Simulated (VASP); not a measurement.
# LiFeN (P-6m2) in VASP: further runs

The runs below take LiFeN through single point, with PBE.

Everything below comes from runs of VASP 6.6.1. Logs are shortened: lines on timing, memory, paths and dates and some standing lists are left out, and cuts for length are marked.

## (1) The cell of the first run

It takes space group P-6m2 (No. 187, hexagonal). The conventional cell has a = 3.101 Å, b = 3.101 Å, c = 4.145 Å, α = 90.00°, β = 90.00°, γ = 120.00°. Fe (site symmetry -6m2) has 3 N at 1.79 Å within 2.4 Å. Within 2.4 Å of N (site symmetry -6m2) lie 3 Fe at 1.79 Å and 2 Li at 2.07 Å. Within 2.8 Å of Li (site symmetry -6m2) lie 2 N at 2.07 Å and 6 Fe at 2.74 Å.

## (2) Single point, PBE, collinear spin, ferromagnetic start

INCAR reads:

```
SYSTEM = LiFeN
PREC = Accurate
ENCUT = 520
EDIFF = 1E-7
ISMEAR = -1
SIGMA = 0.05
LREAL = .FALSE.
LASPH = .TRUE.
NELM = 150
ALGO = Normal
ISIF = 2
LWAVE = .FALSE.
LCHARG = .FALSE.
ISPIN = 2
MAGMOM = 4.5 0 0
LORBIT = 11
NUPDOWN = 4.5
LMAXMIX = 4
GGA = PE
NBANDS = 19
```

KPOINTS reads:

```
Automatic mesh
0
G
  8 8 6
  0 0 0
```

POSCAR reads:

```
LiFeN
1.0
    3.1006003459      0.0000000000      0.0000000000
   -1.5503001729      2.6851986665      0.0000000000
    0.0000000000      0.0000000000      4.1453390000
Fe N Li
1 1 1
Direct
    0.3333333333      0.6666666667      0.5000000000
    0.0000000000      0.0000000000      0.5000000000
    0.0000000000      0.0000000000      0.0000000000
```

Potentials or basis: VASP PAW PBE potentials, release 64 (Fe, N, Li_sv).

On the command line:

```sh
cat potpaw_PBE.64/Fe/POTCAR potpaw_PBE.64/N/POTCAR potpaw_PBE.64/Li_sv/POTCAR > POTCAR
mpirun -np 1 vasp_std > vasp.out
```

OUTCAR:

```text
SYSTEM = LiFeN
   PREC = Accurate
   ENCUT = 520
   EDIFF = 1E-7
   ISMEAR = -1
   LREAL = .FALSE.
   LASPH = .TRUE.
   NELM = 150
   ISIF = 2
   ISPIN = 2
   LORBIT = 11
   NUPDOWN = 4.5
   GGA = PE

 ion  position               nearest neighbor table
   1  0.333  0.667  0.500-   2 1.79   2 1.79   2 1.79   3 2.74   3 2.74   3 2.74   3 2.74   3 2.74
                             3 2.74
   2  0.000  0.000  0.500-   1 1.79   1 1.79   1 1.79   3 2.07   3 2.07
   3  0.000  0.000  0.000-   2 2.07   2 2.07   1 2.74   1 2.74   1 2.74   1 2.74   1 2.74   1 2.74

  LATTYP: Found a hexagonal cell.
 ALAT       =     3.1006003459
 C/A-ratio  =     1.3369472159

  Lattice vectors:

 A1 = (   3.1006003459,   0.0000000000,   0.0000000000)
 A2 = (  -1.5503001729,   2.6851986665,   0.0000000000)
 A3 = (   0.0000000000,   0.0000000000,   4.1453390000)

Analysis of symmetry for initial positions (statically):
=====================================================================
 Subroutine PRICEL returns:
 Original cell was already a primitive cell.

 Routine SETGRP: Setting up the symmetry group for a
 hexagonal supercell.

 Subroutine GETGRP returns: Found 12 space group operations
 (whereof 12 operations were pure point group operations)
 out of a pool of 24 trial point group operations.

The static configuration has the point symmetry D_3h.

Analysis of symmetry for dynamics (positions and initial velocities):
=====================================================================
 Subroutine PRICEL returns:
 Original cell was already a primitive cell.

 Routine SETGRP: Setting up the symmetry group for a
 hexagonal supercell.

 Subroutine GETGRP returns: Found 12 space group operations
 (whereof 12 operations were pure point group operations)
 out of a pool of 24 trial point group operations.

The dynamic configuration has the point symmetry D_3h.

Analysis of structural, dynamic, and magnetic symmetry:
=====================================================================
 Subroutine PRICEL returns:
 Original cell was already a primitive cell.

 Routine SETGRP: Setting up the symmetry group for a
 hexagonal supercell.

 Subroutine GETGRP returns: Found 12 space group operations
 (whereof 12 operations were pure point group operations)
 out of a pool of 24 trial point group operations.

The overall configuration has the point symmetry D_3h.

 Subroutine INISYM returns: Found 12 space group operations
 (whereof 12 operations are pure point group operations),
 and found     1 'primitive' translations

----------------------------------------------------------------------------------------
[... 117 lines left out ...]
  Fermi-wavevector in a.u.,A,eV,Ry     =   1.267031  2.394342 21.842368  1.605369
  Thomas-Fermi vector in A             =   2.400201
   LORBIT       =     11    0 simple, 1 ext, 2 COOP (PROOUT), +10 PAW based schemes
   GGA     = PE    functional components
   LHFCALC =     F    Hartree Fock is set to
   AEXX    =    0.0000 exact exchange contribution
   IVDW    =     0    specifies the selected vdW correction
   LEPSILON=     F    determine dielectric tensor
   LRPA    =     F    only Hartree local field effects (RPA)
 spin polarized calculation
  energy-cutoff  :      520.00
  volume of cell :       34.51
 maximum number of plane-waves:       942
 NGX is ok and might be reduce to    24

 number of electron      15.9999986 magnetization       4.4999999

 Free energy of the ion-electron system (eV)
  ---------------------------------------------------
  ext. energy  EPLUGINS =         0.00000000
  ---------------------------------------------------
  free energy    TOTEN  =       -17.00634337 eV

  energy without entropy =      -16.99033165  energy(sigma->0) =      -16.99833751

 E-fermi :   2.8376     XC(G=0): -10.2185

 val. band max:        5.6260418152   @ k =   0.1250   0.1250   0.5000
 cond. band min:       2.8445245484   @ k =   0.3750  -0.0000   0.3333
 fundamental gap:     -2.7815172668
 Fermi energy:         5.6669787222

 spin component 1

 k-point     1 :       0.0000    0.0000    0.0000
  band No.  band energies     occupation
      1     -41.5632      1.00000
      2     -12.2909      1.00000
      3      -3.2027      1.00000
      4      -3.2027      1.00000
      5      -1.0003      1.00000
      6      -0.5325      1.00000
[... 517 lines left out ...]
     18      20.3596      0.00000
     19      21.1357      0.00000

 [... further k-points ...]

 spin component 2

 k-point     1 :       0.0000    0.0000    0.0000
  band No.  band energies     occupation
      1     -41.4956      1.00000
      2     -11.4964      1.00000
      3      -1.4258      1.00000
      4      -1.4258      1.00000
      5      -0.0829      1.00000
      6       1.5099      1.00000
[... 517 lines left out ...]
     18      21.1422      0.00000
     19      22.4066      0.00000

 [... further k-points ...]
[... 5 lines left out ...]
  --------------------------------------------------------------------------------------
  -------------------------------------------------------------------------------------
  Total        9.0704179      9.0704179      0.9997435      0.0000000      0.0000000      0.0000000
  in kB      421.0712708    421.0712708     46.4105714      0.0000000      0.0000000      0.0000000
  external PRESSURE =     296.1843710 kB  Pullay stress =       0.0000000 kB

 VOLUME and BASIS-vectors are now :
 -----------------------------------------------------------------------------
  energy-cutoff  :      520.00
  volume of cell :       34.51
      direct lattice vectors                 reciprocal lattice vectors
     3.100600346  0.000000000  0.000000000     0.322518186  0.186205962  0.000000000
    -1.550300173  2.685198666  0.000000000     0.000000000  0.372411923  0.000000000
     0.000000000  0.000000000  4.145339000     0.000000000  0.000000000  0.241234794

 POSITION                                       TOTAL-FORCE (eV/Angst)
 -----------------------------------------------------------------------------------
     -0.00000      1.79013      2.07267        -0.000000     -0.000000      0.000000
      0.00000      0.00000      2.07267         0.000000     -0.000000      0.000000
      0.00000      0.00000      0.00000        -0.000000      0.000000      0.000000
 -----------------------------------------------------------------------------------
    total drift:                               -0.000001      0.000001     -0.000000

  FREE ENERGIE OF THE ION-ELECTRON SYSTEM (eV)
  ---------------------------------------------------
  free  energy   TOTEN  =       -17.0063433684 eV

  energy  without entropy=      -16.9903316513  energy(sigma->0) =      -16.99833751

 total charge

# of ion       s       p       d       tot
------------------------------------------
    1        0.536   0.764   6.173   7.473
    2        1.268   2.552   0.000   3.820
    3        2.028   0.077   0.000   2.105
--------------------------------------------------
tot          3.832   3.393   6.173  13.399

 magnetization (x)

# of ion       s       p       d       tot
------------------------------------------
    1        0.085   0.176   3.248   3.508
    2        0.028   0.306   0.000   0.334
    3        0.004   0.030   0.000   0.035
--------------------------------------------------
tot          0.117   0.511   3.248   3.876
```

Run time: 58 s. Hardware: 1 thread of Intel Xeon (Emerald Rapids), shared host; peak memory 0.19 GiB.

What came out:

```
Free energy                                           : -17.0063 eV
Net moment                                            : 4.50 μB per cell
Site moments                                          : Fe +3.51; N +0.33; Li +0.04 μB
Valence electrons inside the program's atomic spheres : Fe 7.47; N 3.82; Li 2.10
```

Caveat: the cutoff is under 1.25 times the usual one of these potentials, so pressure, stress and relaxed cells hold a basis-set (Pulay) error; the total moment is fixed, so each spin has its own Fermi level and the state may be an excited one; a cell with one magnetic atom can't hold antiferromagnetic order, which such compounds often take.

## (3) Single point, PBE, collinear spin, ferromagnetic start

INCAR reads:

```
PREC = Accurate
ENCUT = 520
EDIFF = 1E-7
ISMEAR = -1
SIGMA = 0.05
LREAL = False
LASPH = True
NELM = 150
ALGO = Normal
ISIF = 2
LWAVE = False
LCHARG = False
ISPIN = 2
MAGMOM = 2.2 0 0
LORBIT = 11
NUPDOWN = 2.2
LMAXMIX = 4
GGA = PE
NBANDS = 19
```

KPOINTS reads:

```
regular mesh
0
Gamma
  8 8 6
```

POSCAR is that of step 2.

Potentials or basis: VASP PAW PBE potentials, release 64 (Fe, N, Li_sv).

On the command line:

```sh
cat potpaw_PBE.64/Fe/POTCAR potpaw_PBE.64/N/POTCAR potpaw_PBE.64/Li_sv/POTCAR > POTCAR
mpirun -np 1 vasp_std > vasp.out
```

OUTCAR:

```text
PREC = Accurate
   ENCUT = 520
   EDIFF = 1E-7
   ISMEAR = -1
   LREAL = False
   LASPH = True
   NELM = 150
   ISIF = 2
   ISPIN = 2
   LORBIT = 11
   NUPDOWN = 2.2
   GGA = PE

 ion  position               nearest neighbor table
   1  0.333  0.667  0.500-   2 1.79   2 1.79   2 1.79   3 2.74   3 2.74   3 2.74   3 2.74   3 2.74
                             3 2.74
   2  0.000  0.000  0.500-   1 1.79   1 1.79   1 1.79   3 2.07   3 2.07
   3  0.000  0.000  0.000-   2 2.07   2 2.07   1 2.74   1 2.74   1 2.74   1 2.74   1 2.74   1 2.74

  LATTYP: Found a hexagonal cell.
 ALAT       =     3.1006003459
 C/A-ratio  =     1.3369472159

  Lattice vectors:

 A1 = (   3.1006003459,   0.0000000000,   0.0000000000)
 A2 = (  -1.5503001729,   2.6851986665,   0.0000000000)
 A3 = (   0.0000000000,   0.0000000000,   4.1453390000)

Analysis of symmetry for initial positions (statically):
=====================================================================
 Subroutine PRICEL returns:
 Original cell was already a primitive cell.

 Routine SETGRP: Setting up the symmetry group for a
 hexagonal supercell.

 Subroutine GETGRP returns: Found 12 space group operations
 (whereof 12 operations were pure point group operations)
 out of a pool of 24 trial point group operations.

The static configuration has the point symmetry D_3h.

Analysis of symmetry for dynamics (positions and initial velocities):
=====================================================================
 Subroutine PRICEL returns:
 Original cell was already a primitive cell.

 Routine SETGRP: Setting up the symmetry group for a
 hexagonal supercell.

 Subroutine GETGRP returns: Found 12 space group operations
 (whereof 12 operations were pure point group operations)
 out of a pool of 24 trial point group operations.

The dynamic configuration has the point symmetry D_3h.

[... 148 lines left out ...]
 maximum number of plane-waves:       942
 NGX is ok and might be reduce to    24

 number of electron      15.9999985 magnetization       2.2000000

 Free energy of the ion-electron system (eV)
  ---------------------------------------------------
  ext. energy  EPLUGINS =         0.00000000
  ---------------------------------------------------
  free energy    TOTEN  =       -18.73049555 eV

  energy without entropy =      -18.70960925  energy(sigma->0) =      -18.72005240

 E-fermi :   3.7063     XC(G=0): -10.2270

 val. band max:        4.1556576325   @ k =   0.3750  -0.0000   0.0000
 cond. band min:       3.7110849421   @ k =   0.3750  -0.0000   0.5000
 fundamental gap:     -0.4445726904
 Fermi energy:         4.1572962340

 spin component 1

 k-point     1 :       0.0000    0.0000    0.0000
  band No.  band energies     occupation
      1     -41.9075      1.00000
      2     -12.2766      1.00000
      3      -2.6630      1.00000
      4      -2.6630      1.00000
      5      -0.9898      1.00000
      6       0.6192      1.00000
[... 517 lines left out ...]
     18      20.6103      0.00000
     19      21.5091      0.00000

 [... further k-points ...]

 spin component 2

 k-point     1 :       0.0000    0.0000    0.0000
  band No.  band energies     occupation
      1     -41.9126      1.00000
      2     -12.0431      1.00000
      3      -1.8587      1.00000
      4      -1.8587      1.00000
      5      -0.6237      1.00000
      6       1.2549      1.00000
[... 517 lines left out ...]
     18      20.6249      0.00000
     19      21.9917      0.00000

 [... further k-points ...]
[... 5 lines left out ...]
  --------------------------------------------------------------------------------------
  -------------------------------------------------------------------------------------
  Total        3.0347962      3.0347962     -0.1672551      0.0000000      0.0000000     -0.0000000
  in kB      140.8827580    140.8827580     -7.7643948      0.0000000      0.0000000     -0.0000000
  external PRESSURE =      91.3337071 kB  Pullay stress =       0.0000000 kB

 VOLUME and BASIS-vectors are now :
 -----------------------------------------------------------------------------
  energy-cutoff  :      520.00
  volume of cell :       34.51
      direct lattice vectors                 reciprocal lattice vectors
     3.100600346  0.000000000  0.000000000     0.322518186  0.186205962  0.000000000
    -1.550300173  2.685198666  0.000000000     0.000000000  0.372411923  0.000000000
     0.000000000  0.000000000  4.145339000     0.000000000  0.000000000  0.241234794

 POSITION                                       TOTAL-FORCE (eV/Angst)
 -----------------------------------------------------------------------------------
     -0.00000      1.79013      2.07267        -0.000000      0.000000      0.000000
      0.00000      0.00000      2.07267         0.000000     -0.000000      0.000000
      0.00000      0.00000      0.00000         0.000000     -0.000000      0.000000
 -----------------------------------------------------------------------------------
    total drift:                               -0.000001      0.000001     -0.000000

  FREE ENERGIE OF THE ION-ELECTRON SYSTEM (eV)
  ---------------------------------------------------
  free  energy   TOTEN  =       -18.7304955466 eV

  energy  without entropy=      -18.7096092532  energy(sigma->0) =      -18.72005240

 total charge

# of ion       s       p       d       tot
------------------------------------------
    1        0.541   0.665   6.408   7.613
    2        1.265   2.488   0.000   3.753
    3        2.028   0.068   0.000   2.096
--------------------------------------------------
tot          3.833   3.221   6.408  13.462

 magnetization (x)

# of ion       s       p       d       tot
------------------------------------------
    1        0.037   0.058   1.939   2.034
    2        0.004   0.068   0.000   0.072
    3       -0.001   0.000   0.000  -0.000
--------------------------------------------------
tot          0.040   0.127   1.939   2.106
```

OSZICAR:

```text
N       E                     dE             d eps       ncg     rms          rms(c)
DAV:   1     0.875467537335E+02    0.87547E+02   -0.63667E+03  3040   0.882E+02
DAV:   2    -0.154721387587E+02   -0.10302E+03   -0.89298E+02  3186   0.210E+02
DAV:   3    -0.237262263402E+02   -0.82541E+01   -0.79702E+01  3749   0.649E+01
DAV:   4    -0.239546355044E+02   -0.22841E+00   -0.22720E+00  3913   0.104E+01
DAV:   5    -0.239600033703E+02   -0.53679E-02   -0.53668E-02  3706   0.160E+00    0.254E+01
DAV:   6    -0.281698219037E+02   -0.42098E+01   -0.50241E+01  3577   0.108E+02    0.397E+01
DAV:   7    -0.186782369462E+02    0.94916E+01   -0.28690E+01  3576   0.831E+01    0.817E+00
DAV:   8    -0.187851602205E+02   -0.10692E+00   -0.10912E+00  3557   0.731E+00    0.399E+00
DAV:   9    -0.187342495385E+02    0.50911E-01   -0.72651E-02  4325   0.512E+00    0.128E+00
DAV:  10    -0.187309343264E+02    0.33152E-02   -0.17481E-02  4407   0.151E+00    0.362E-01
DAV:  11    -0.187304024770E+02    0.53185E-03   -0.14697E-03  4160   0.573E-01    0.132E-01
DAV:  12    -0.187304834266E+02   -0.80950E-04   -0.24713E-04  3986   0.141E-01    0.866E-02
DAV:  13    -0.187304979316E+02   -0.14505E-04   -0.47429E-05  3662   0.723E-02    0.346E-02
DAV:  14    -0.187304942089E+02    0.37227E-05   -0.77368E-06  3715   0.343E-02    0.783E-03
DAV:  15    -0.187304955089E+02   -0.13000E-05   -0.14458E-06  3784   0.107E-02    0.406E-03
DAV:  16    -0.187304955466E+02   -0.37769E-07   -0.18006E-07  3378   0.369E-03
   1 F= -.18730496E+02 E0= -.18720052E+02  d E =-.208863E-01  mag=     2.2000
```

Wall time 39 s (1 thread of Intel Xeon 8481C, shared host); peak memory 0.19 GiB.

What came out:

| Property | Result |
| --- | --- |
| Free energy | -18.7305 eV |
| Net moment | 2.20 μB per cell |
| Site moments | Fe +2.03; N +0.07; Li -0.00 μB |
| Valence electrons inside the program's atomic spheres | Fe 7.61; N 3.75; Li 2.10 |

Caveat: the cutoff is under 1.25 times the usual one of these potentials, so pressure, stress and relaxed cells hold a basis-set (Pulay) error; the total moment is fixed, so each spin has its own Fermi level and the state may be an excited one; a cell with one magnetic atom can't hold antiferromagnetic order, which such compounds often take.
